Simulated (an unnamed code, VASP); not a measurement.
# TaCuP2: VASP beside the unnamed code

```
Ta Cu P
1.0
     3.21162    0.00000    0.00000
    -1.60581    2.78135    0.00000
     0.00000   -1.85423    7.89714
Ta Cu P
1 1 2
Direct
  0.50000 0.00000 0.50000
  0.00000 0.00000 0.00000
  0.09463 0.18926 0.28388
  0.90537 0.81074 0.71612
```

Alike in both runs: functional PBE; k mesh 6 × 6 × 6; no spin polarisation; Hubbard terms Cu d U = 5.0 eV.

The unnamed code relaxed the structure, and its values are those at the end. VASP's run is a single point on that final structure, the one shown.

|  | VASP | unnamed code |
| --- | --- | --- |
| version | VASP 6.6.1 | unnamed code |
| potentials or method | VASP PAW PBE potentials, release 64 (Ta_sv_GW, Cu_sv_GW, P) | PAW plane waves |
| plane-wave cutoff (eV) | 820 | 420 |
| occupations | fermi-dirac, width 0.1 eV | fermi-dirac |
| valence electrons in the cell | 42 | 42 |

|  | VASP | unnamed code | unnamed code less VASP |
| --- | --- | --- | --- |
| gap on the k mesh at the Fermi level (eV) | none | none | - |
| pressure (GPa) | -0.3 | 0.0 | +0.30 |
| rms of the force components (eV/Å) | 0.041 | 0.000 | -0.0409 |

The programs project onto different local orbitals, so the same U acts differently, and such runs can settle in different states. A gap of «none» marks a metal or a gap that the smearing closes. The unnamed code's warnings: filled band counts differ across k points, structure snapped to symmetry.

The k mesh is coarse, so the values compare programs but aren't converged. Spin-orbit coupling is off throughout.

Run times:

- unnamed code: 97 s of wall time on 1 thread of an Arm Neoverse V2, started by `dft run input.yaml --threads 1 --pin off --max-ram 2560MiB --backend cpu --events-out ev --progress --plain --runs-dir out`.

Each run was timed once on a shared host, so it is rough. The unnamed code's time covers its whole relaxation, of 14 steps. The unnamed code was a development build.
